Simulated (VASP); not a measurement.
# B4Pd in VASP: a series of runs, part 2 of 2

VASP 6.6.1. Earlier steps stand in the parts before.

**3. Single point, PBE**

This run uses another cell than the first one, of 10.63 Å³/atom.

INCAR reads:

```
PREC = Accurate ; ENCUT = 500
EDIFF = 1E-6 ; ISMEAR = 0
SIGMA = 0.1 ; LREAL = F
LASPH = T ; NELM = 120
ALGO = Normal ; ISIF = 2
LWAVE = F ; LCHARG = F
GGA = PE ; NBANDS = 19
GGA_COMPAT = F
```

KPOINTS reads:

```
regular mesh
0
Gamma
  12 12 12
```

POSCAR reads:

```
B4Pd
1.0
   -2.3688917741      2.3688917741      2.3688917741
    2.3688917741     -2.3688917741      2.3688917741
    2.3688917741      2.3688917741     -2.3688917741
B Pd
4 1
Direct
    0.5000000000      0.5000000000      0.5000000000
    0.0000000000      0.0000000000      0.5000000000
    0.0000000000      0.5000000000      0.0000000000
    0.5000000000      0.0000000000      0.0000000000
    0.0000000000      0.0000000000      0.0000000000
```

Potentials or basis: VASP PAW PBE potentials, release 64 (B, Pd).

The run is started by

```sh
> cat potpaw_PBE.64/B/POTCAR potpaw_PBE.64/Pd/POTCAR > POTCAR
> mpirun -np 1 vasp_std > vasp.out
```

OUTCAR:

```text
PREC = Accurate
   ENCUT = 500
   EDIFF = 1E-6
   ISMEAR = 0
   LREAL = F
   LASPH = T
   NELM = 120
   ISIF = 2
   GGA = PE

 ion  position               nearest neighbor table
   1  0.500  0.500  0.500-   5 2.05   5 2.05
   2  0.000  0.000  0.500-   5 2.05   5 2.05
   3  0.000  0.500  0.000-   5 2.05   5 2.05
   4  0.500  0.000  0.000-   5 2.05   5 2.05
   5  0.000  0.000  0.000-   1 2.05   2 2.05   3 2.05   4 2.05   2 2.05   3 2.05   4 2.05   1 2.05

  LATTYP: Found a body centered cubic cell.
 ALAT       =     4.7377835482

  Lattice vectors:

 A1 = (  -2.3688917741,   2.3688917741,   2.3688917741)
 A2 = (   2.3688917741,  -2.3688917741,   2.3688917741)
 A3 = (   2.3688917741,   2.3688917741,  -2.3688917741)

Analysis of symmetry for initial positions (statically):
=====================================================================
 Subroutine PRICEL returns:
 Original cell was already a primitive cell.

 Routine SETGRP: Setting up the symmetry group for a
 body centered cubic supercell.

 Subroutine GETGRP returns: Found 48 space group operations
 (whereof 48 operations were pure point group operations)
 out of a pool of 48 trial point group operations.

The static configuration has the point symmetry O_h .

Analysis of symmetry for dynamics (positions and initial velocities):
=====================================================================
 Subroutine PRICEL returns:
 Original cell was already a primitive cell.

 Routine SETGRP: Setting up the symmetry group for a
 body centered cubic supercell.

 Subroutine GETGRP returns: Found 48 space group operations
 (whereof 48 operations were pure point group operations)
 out of a pool of 48 trial point group operations.

The dynamic configuration has the point symmetry O_h .

 Subroutine INISYM returns: Found 48 space group operations
 (whereof 48 operations are pure point group operations),
 and found     1 'primitive' translations

----------------------------------------------------------------------------------------

                                     Primitive cell

  volume of cell :      53.1735

  direct lattice vectors                    reciprocal lattice vectors
    -2.368891774  2.368891774  2.368891774     0.000000000  0.211069161  0.211069161
     2.368891774 -2.368891774  2.368891774     0.211069161  0.000000000  0.211069161
     2.368891774  2.368891774 -2.368891774     0.211069161  0.211069161  0.000000000

  length of vectors
     4.103040910  4.103040910  4.103040910     0.298496871  0.298496871  0.298496871

  position of ions in fractional coordinates (direct lattice)
     0.500000000  0.500000000  0.500000000
     0.000000000  0.000000000  0.500000000
     0.000000000  0.500000000  0.000000000
     0.500000000  0.000000000  0.000000000
     0.000000000  0.000000000  0.000000000

  ion indices of the primitive-cell ions
   primitive index   ion index
                 1           1
                 2           2
                 3           3
                 4           4
                 5           5

----------------------------------------------------------------------------------------

 KPOINTS: regular mesh

Automatic generation of k-mesh.
 Grid dimensions read from file:
 generate k-points for:   12   12   12

 Generating k-lattice:

  Cartesian coordinates                     Fractional coordinates (reciprocal lattice)
     0.000000000  0.017589097  0.017589097     0.083333333  0.000000000  0.000000000
     0.017589097  0.000000000  0.017589097     0.000000000  0.083333333  0.000000000
     0.017589097  0.017589097  0.000000000     0.000000000  0.000000000  0.083333333

  Length of vectors
     0.024874739  0.024874739  0.024874739

  Shift w.r.t. Gamma in fractional coordinates (k-lattice)
     0.000000000  0.000000000  0.000000000

 Subroutine IBZKPT returns following result:
 ===========================================

 Found     72 irreducible k-points:

 Following reciprocal coordinates:
            Coordinates               Weight
  0.000000  0.000000  0.000000      1.000000
  0.083333  0.000000  0.000000     12.000000
  0.166667  0.000000  0.000000     12.000000
  0.250000  0.000000  0.000000     12.000000
  0.333333  0.000000  0.000000     12.000000
  0.416667  0.000000  0.000000     12.000000
[... 16 lines left out ...]
  0.333333  0.083333  0.083333     24.000000
  0.416667  0.083333  0.083333     12.000000
 [... further k-points ...]
   k-points           NKPTS =     72   k-points in BZ     NKDIM =     72   number of bands    NBANDS=     19
   number of dos      NEDOS =    301   number of ions     NIONS =      5
   total plane-waves  NPLWV =  27000
   dimension x,y,z NGX =    30 NGY =   30 NGZ =   30
   dimension x,y,z NGXF=    60 NGYF=   60 NGZF=   60
   ions per type =               4   1
   NGX,Y,Z   is equivalent  to a cutoff of  12.16, 12.16, 12.16 a.u.
   NGXF,Y,Z  is equivalent  to a cutoff of  24.31, 24.31, 24.31 a.u.
 SYSTEM =  unknown system
   PREC   = accura    normal or accurate (medium, high low for compatibility)
   ISTART =      0    job   : 0-new  1-cont  2-samecut
   ICHARG =      2    charge: 1-file 2-atom 10-const
   ISPIN  =      1    spin polarized calculation?
   LNONCOLLINEAR =      F non collinear calculations
   LSORBIT =      F    spin-orbit coupling
   LASPH  =      T    aspherical Exc in radial PAW
   ENCUT  =  500.0 eV  36.75 Ry    6.06 a.u.   7.48  7.48  7.48*2*pi/ulx,y,z
   NELM   =    120;   NELMIN=  2; NELMDL= -5     # of ELM steps
   EDIFF  = 0.1E-05   stopping-criterion for ELM
   LREAL  =      F    real-space projection
   EDIFFG = 0.1E-04   stopping-criterion for IOM
   NSW    =      0    number of steps for IOM
   IBRION =     -1    ionic relax: 0-MD 1-quasi-New 2-CG
   NFREE  =      0    steps in history (QN), initial steepest desc. (CG)
   ISIF   =      2    stress and relaxation
   ISYM   =      2    0-nonsym 1-usesym 2-fastsym
   POTIM  = 0.5000    time-step for ionic-motion
   TEBEG  =    0.0;   TEEND  =   0.0 temperature during run
   PSTRESS=    0.0 pullay stress
   NELECT =      22.0000    total number of electrons
   NUPDOWN=      -1.0000    fix difference up-down
   EMIN   =  10.00;   EMAX   =-10.00  energy-range for DOS
   EFERMI =   0.00;   METHOD = LEGACY
   ISMEAR =     0;   SIGMA  =   0.10  broadening in eV -4-tet -1-fermi 0-gaus
   EFERMI_NEDOS =   21; number of points for ismear=-14 and -15
   IALGO  =     38    algorithm
   IMIX   =      4    mixing-type and parameters
     AMIX     =   0.40;   BMIX     =  1.00
     AMIX_MAG =   1.60;   BMIX_MAG =  1.00
  volume/ion in A,a.u.               =      10.63        71.77
  Fermi-wavevector in a.u.,A,eV,Ry     =   1.219880  2.305239 20.246934  1.488108
  Thomas-Fermi vector in A             =   2.355117
   LORBIT       =      0    0 simple, 1 ext, 2 COOP (PROOUT), +10 PAW based schemes
   GGA     = PE    functional components
   LHFCALC =     F    Hartree Fock is set to
   AEXX    =    0.0000 exact exchange contribution
   IVDW    =     0    specifies the selected vdW correction
   LEPSILON=     F    determine dielectric tensor
   LRPA    =     F    only Hartree local field effects (RPA)
 non-spin polarized calculation
 Gauss-broadening in eV      SIGMA  =   0.10
  energy-cutoff  :      500.00
  volume of cell :       53.17
 maximum number of plane-waves:      1409
 NGX is ok and might be reduce to    30

 number of electron      22.0000003 magnetization

 Free energy of the ion-electron system (eV)
  ---------------------------------------------------
  ext. energy  EPLUGINS =         0.00000000
  ---------------------------------------------------
  free energy    TOTEN  =       -24.25305247 eV

  energy without entropy =      -24.24149385  energy(sigma->0) =      -24.24727316

 E-fermi :   6.5856     XC(G=0): -11.3822

 val. band max:        6.5842340265   @ k =   0.2500   0.0833   0.0833
 cond. band min:       6.6101314339   @ k =   0.3333   0.0833   0.0833
 fundamental gap:      0.0258974074
 Fermi energy:         6.5855627558

 k-point     1 :       0.0000    0.0000    0.0000
  band No.  band energies     occupation
      1      -6.0411      2.00000
      2      -1.5302      2.00000
      3      -1.5302      2.00000
      4      -1.5302      2.00000
      5       0.8799      2.00000
      6       0.8799      2.00000
[... 11 lines left out ...]
     18      12.3624      0.00000
     19      13.6617      0.00000
[... 489 lines left out ...]
      3      -2.2545      2.00000
      4      -1.1743      2.00000
      5      -0.6397      2.00000
      6       0.3103      2.00000
[... 11 lines left out ...]
     18      12.0143      0.00000
     19      13.0000      0.00000

 [... further k-points ...]
[... 5 lines left out ...]
  --------------------------------------------------------------------------------------
  -------------------------------------------------------------------------------------
  Total        0.0109547      0.0109547      0.0109547     -0.0000000      0.0000000     -0.0000000
  in kB        0.3300781      0.3300781      0.3300781     -0.0000000      0.0000000     -0.0000000
  external PRESSURE =       0.3300781 kB  Pullay stress =       0.0000000 kB

 VOLUME and BASIS-vectors are now :
 -----------------------------------------------------------------------------
  energy-cutoff  :      500.00
  volume of cell :       53.17
      direct lattice vectors                 reciprocal lattice vectors
    -2.368891774  2.368891774  2.368891774     0.000000000  0.211069161  0.211069161
     2.368891774 -2.368891774  2.368891774     0.211069161  0.000000000  0.211069161
     2.368891774  2.368891774 -2.368891774     0.211069161  0.211069161  0.000000000

 POSITION                                       TOTAL-FORCE (eV/Angst)
 -----------------------------------------------------------------------------------
      1.18445      1.18445      1.18445        -0.000000     -0.000000      0.000000
      1.18445      1.18445     -1.18445        -0.000000     -0.000000      0.000000
      1.18445     -1.18445      1.18445         0.000000     -0.000000      0.000000
     -1.18445      1.18445      1.18445        -0.000000      0.000000      0.000000
      0.00000      0.00000      0.00000         0.000000      0.000000     -0.000000
 -----------------------------------------------------------------------------------
    total drift:                               -0.000000      0.000000     -0.000000

  FREE ENERGIE OF THE ION-ELECTRON SYSTEM (eV)
  ---------------------------------------------------
  free  energy   TOTEN  =       -24.2530524698 eV

  energy  without entropy=      -24.2414938518  energy(sigma->0) =      -24.24727316
```

OSZICAR:

```text
N       E                     dE             d eps       ncg     rms          rms(c)
DAV:   1     0.771022194731E+02    0.77102E+02   -0.98069E+03  2736   0.101E+03
DAV:   2    -0.227978682022E+02   -0.99900E+02   -0.95518E+02  3138   0.209E+02
DAV:   3    -0.265390133102E+02   -0.37411E+01   -0.36945E+01  3804   0.373E+01
DAV:   4    -0.265748636721E+02   -0.35850E-01   -0.35801E-01  3365   0.358E+00
DAV:   5    -0.265753298727E+02   -0.46620E-03   -0.46613E-03  3517   0.437E-01    0.234E+01
DAV:   6    -0.252391778520E+02    0.13362E+01   -0.22636E+01  3517   0.430E+01    0.133E+01
DAV:   7    -0.243157694495E+02    0.92341E+00   -0.44551E+00  3449   0.224E+01    0.529E+00
DAV:   8    -0.242756841075E+02    0.40085E-01   -0.22044E-01  3145   0.289E+00    0.205E+00
DAV:   9    -0.242527471324E+02    0.22937E-01   -0.70153E-02  3359   0.286E+00    0.163E-01
DAV:  10    -0.242530162455E+02   -0.26911E-03   -0.40278E-03  3142   0.571E-01    0.549E-02
DAV:  11    -0.242530615064E+02   -0.45261E-04   -0.17515E-04  3268   0.127E-01    0.468E-02
DAV:  12    -0.242530526268E+02    0.88796E-05   -0.60054E-05  3570   0.810E-02    0.602E-03
DAV:  13    -0.242530524698E+02    0.15697E-06   -0.25089E-06  2622   0.143E-02
   1 F= -.24253052E+02 E0= -.24247273E+02  d E =-.115586E-01
```

Wall time 46 s (1 thread of Intel Xeon (Emerald Rapids), shared host); peak memory 0.21 GiB.

What came out:

- Free energy: -24.2531 eV
- Pressure: 0.0 GPa
- Band gap on the k mesh: zero (bands 11 and 12 overlap by 3.94 eV)

**4. Relaxation of cell and atoms, PBE**

This run uses another cell than the first one, of 10.92 Å³/atom.

INCAR reads:

```
SYSTEM = B4Pd
ALGO = Normal ; EDIFF = 1E-7
EDIFFG = -0.04 ; ENCUT = 500
GGA = PE ; GGA_COMPAT = .False.
IBRION = 2 ; ISIF = 3
ISMEAR = 0 ; LASPH = .True.
LCHARG = .False. ; LREAL = .False.
LWAVE = .False. ; NELM = 120
NELMIN = 4 ; NSW = 90
PREC = Accurate ; SIGMA = 0.1
```

KPOINTS reads:

```
k-points
0
Gamma
  6 6 6
  0 0 0
```

POSCAR reads:

```
B4Pd
1.0
   -2.3899760700      2.3899760700      2.3899760700
    2.3899760700     -2.3899760700      2.3899760700
    2.3899760700      2.3899760700     -2.3899760700
B Pd
4 1
Direct
    0.4819964300      0.4819964300      0.4819964300
    0.0000000000      0.0000000000      0.5180035700
    0.0000000000      0.5180035700      0.0000000000
    0.5180035700      0.0000000000      0.0000000000
    0.0000000000      0.0000000000      0.0000000000
```

The run is started by

```sh
> cat potpaw_PBE.64/B/POTCAR potpaw_PBE.64/Pd/POTCAR > POTCAR
> mpirun -np 1 vasp_std > vasp.out
```

Run time: 34 s. Hardware: 1 thread of Intel Xeon 8481C, shared host; peak memory 0.18 GiB.

Results (log left out):

| Item | Value |
| --- | --- |
| Free energy | -24.2033 eV |
| Relaxed volume | 10.59 Å³/atom |
| Relaxed cell | a = 4.098 Å, b = 4.098 Å, c = 4.098 Å, α = 109.47°, β = 109.47°, γ = 109.47° |
| Space group after relaxing (to 0.1 Å) | Im-3m (No. 229) |
| Energy gained by relaxing | 50.9 meV/atom |
| Ionic steps | 3 |
| Pressure after relaxing | 0.5 GPa |
| Largest force after relaxing | 0.018 eV/Å |
| Band gap on the k mesh | zero (bands 11 and 12 overlap by 3.75 eV) |

Forces in eV/Å, atoms in the order of the input:
```
B    0.010  0.010  0.010
B   -0.010 -0.010  0.010
B   -0.010  0.010 -0.010
B    0.010 -0.010 -0.010
Pd   0.000  0.000  0.000
```

The path:
```tsv
step	energy change (eV)	largest force (eV/Å)	pressure (GPa)	volume (Å³)
1	0.0000	1.5809	-3.17	54.61
2	-0.2540	0.0390	0.66	52.92
3	-0.2543	0.0180	0.47	52.97
```

Final structure:
```
B Pd
1.0
    -2.36592    2.36592    2.36592
     2.36592   -2.36592    2.36592
     2.36592    2.36592   -2.36592
B Pd
4 1
Direct
  0.49981 0.49981 0.49981
  0.00000 0.00000 0.50019
  0.00000 0.50019 0.00000
  0.50019 0.00000 0.00000
  0.00000 0.00000 0.00000
```

Levels at points of the mesh, in eV from the Fermi level:
| k point | band 7 | band 8 | band 9 | band 10 | band 11 | band 12 | band 13 | band 14 | band 15 |
| --- | --- | --- | --- | --- | --- | --- | --- | --- | --- |
| (0.00, 0.00, 0.00) | -3.02 | -3.02 | -3.02 | -2.22 | -2.22 | -2.22 | 2.07 | 2.07 | 2.07 |
| (0.50, 0.00, 0.00) | -6.16 | -5.10 | -3.44 | -0.45 | -0.39 | 0.03 | 2.33 | 2.34 | 3.13 |
| (0.50, 0.50, 0.50) | -7.33 | -7.33 | -7.30 | -1.72 | -1.72 | 2.75 | 3.08 | 3.08 | 3.08 |

**5. Single point, PBE**

This run uses another cell than the first one, of 10.92 Å³/atom.

INCAR reads:

```
PREC = Accurate
ENCUT = 500
EDIFF = 1E-6
ISMEAR = 0
SIGMA = 0.1
LREAL = False
LASPH = True
NELM = 120
ALGO = Normal
ISIF = 2
LWAVE = False
LCHARG = False
GGA = PE
NBANDS = 19
GGA_COMPAT = False
```

KPOINTS reads:

```
regular mesh
0
Gamma
  6 6 6
```

POSCAR is that of step 4.

The run is started by

```sh
> cat potpaw_PBE.64/B/POTCAR potpaw_PBE.64/Pd/POTCAR > POTCAR
> mpirun -np 1 vasp_std > vasp.out
```

It took 21 s on 1 thread of Intel Xeon 8481C, shared host; peak memory 0.17 GiB.

It converged, with:

| Property | Result |
| --- | --- |
| Free energy | -23.9489 eV |
| Pressure | -3.2 GPa |
| Largest force | 1.581 eV/Å |
| Band gap on the k mesh | zero (bands 11 and 12 overlap by 3.59 eV) |

Forces in eV/Å, atoms in the order of the input:
```
B    0.913  0.913  0.913
B   -0.913 -0.913  0.913
B   -0.913  0.913 -0.913
B    0.913 -0.913 -0.913
Pd   0.000  0.000  0.000
```

Levels at points of the mesh, in eV from the Fermi level:
| k point | band 7 | band 8 | band 9 | band 10 | band 11 | band 12 | band 13 | band 14 | band 15 | band 16 |
| --- | --- | --- | --- | --- | --- | --- | --- | --- | --- | --- |
| (0.00, 0.00, 0.00) | -2.97 | -2.97 | -2.97 | -2.11 | -2.11 | -2.11 | 1.79 | 1.79 | 1.79 | 5.71 |
| (0.50, 0.00, 0.00) | -6.08 | -5.07 | -3.36 | -0.62 | -0.47 | 0.24 | 2.27 | 2.28 | 3.09 | 4.42 |
| (0.50, 0.50, 0.50) | -7.23 | -7.23 | -7.20 | -1.71 | -1.71 | 2.45 | 3.00 | 3.00 | 3.00 | 7.95 |

Caveat: the cell stands under tension; forces of over 1 eV/Å act on the atoms, so gaps and moduli don't describe the material at rest.

**6. Summary**

```tsv
task	cell	k mesh	gap on the mesh (eV)	pressure (GPa)	largest force (eV/Å)
single point	a = 4.100 Å, angles 109.5°, 5 atoms, atomic positions A	6 × 6 × 6	none	0.2	0.01
single point	a = 4.103 Å, angles 109.5°, 5 atoms, atomic positions A	12 × 12 × 12	none	0.0	-
relaxation of cell and atoms	relaxed from a = 4.140 Å, angles 109.5°, 5 atoms, atomic positions B	6 × 6 × 6	none	0.5	0.02
single point	a = 4.140 Å, angles 109.5°, 5 atoms, atomic positions B	6 × 6 × 6	none	-3.2	1.58
```

Alike in all rows: level PBE; potentials or basis VASP PAW PBE potentials, release 64 (B, Pd); no spin polarisation; cutoff (eV) 500; smearing gaussian 0.1 eV.

Caveats: the cell stands under tension (at least some runs); forces of over 1 eV/Å act on the atoms, so gaps and moduli don't describe the material at rest (at least some runs).

Absolute energies hang on the potentials; compare differences alone.

The gap in the log of VASP goes by the Fermi energy; the results here count the filled bands.